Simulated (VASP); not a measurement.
Here is a VASP 6.6.1 calculation.

Contents of INCAR:

```
SYSTEM = La4TaO
PREC = Accurate ; ENCUT = 600
EDIFF = 1E-6 ; ISMEAR = 0
SIGMA = 0.1 ; LREAL = .False.
LASPH = .True. ; NELM = 80
ALGO = Normal ; ISIF = 3
LWAVE = .False. ; LCHARG = .False.
GGA = PE ; IBRION = 2
NSW = 100 ; EDIFFG = -0.01
```

File KPOINTS:

```
Automatic mesh
0
Gamma
  8 8 8
  0 0 0
```

File POSCAR:

```
La4TaO
1.0
    0.0000000000      4.3927228156      4.3927228156
    4.3927228156      0.0000000000      4.3927228156
    4.3927228156      4.3927228156      0.0000000000
La Ta O
4 1 1
Direct
    0.6239061648      0.6239061648      0.6239061648
    0.6239061648      0.6239061648      0.1282815055
    0.1282815055      0.6239061648      0.6239061648
    0.6239061648      0.1282815055      0.6239061648
    0.2500000000      0.2500000000      0.2500000000
    0.0000000000      0.0000000000      0.0000000000
```

Potentials or basis: VASP PAW PBE potentials, release 64 (La, Ta_pv, O).

Launch:

```console
$ cat potpaw_PBE.64/La/POTCAR potpaw_PBE.64/Ta_pv/POTCAR potpaw_PBE.64/O/POTCAR > POTCAR
$ mpirun -np 1 vasp_std > vasp.out
```

**Question.** Estimate the band gap on the k mesh.

**Answer.** Zero (an odd number of electrons rules out a gap without spin polarisation).

**Question.** What does it give for the space group after relaxing (to 0.1 Å)?

**Answer.** F-43m (No. 216).

**Question.** Estimate the relaxed volume.

**Answer.** 28.06 Å³/atom.

**Question.** Predict the relaxed cell.

**Answer.** a = 6.198 Å, b = 6.198 Å, c = 6.198 Å, α = 60.00°, β = 60.00°, γ = 60.00°.

Final structure:
```xyz
6
Lattice="0.0000 4.3825 4.3825 4.3825 0.0000 4.3825 4.3825 4.3825 0.0000" Properties=species:S:1:pos:R:3 pbc="T T T"
La    5.4648    5.4648    5.4648
La    3.3003    3.3003    5.4648
La    5.4648    3.3003    3.3003
La    3.3003    5.4648    3.3003
Ta    2.1913    2.1913    2.1913
O     4.3825    4.3825    0.0000
```

Caveat: spin-orbit coupling is left out, which moves the levels of the heavy elements.

Cost: the PBE cell relaxation behind this (6 atoms in its input) took 9.9 min of wall time on one MPI rank of Intel Xeon 6975P-C (Granite Rapids). The host was shared, so the time is rough.
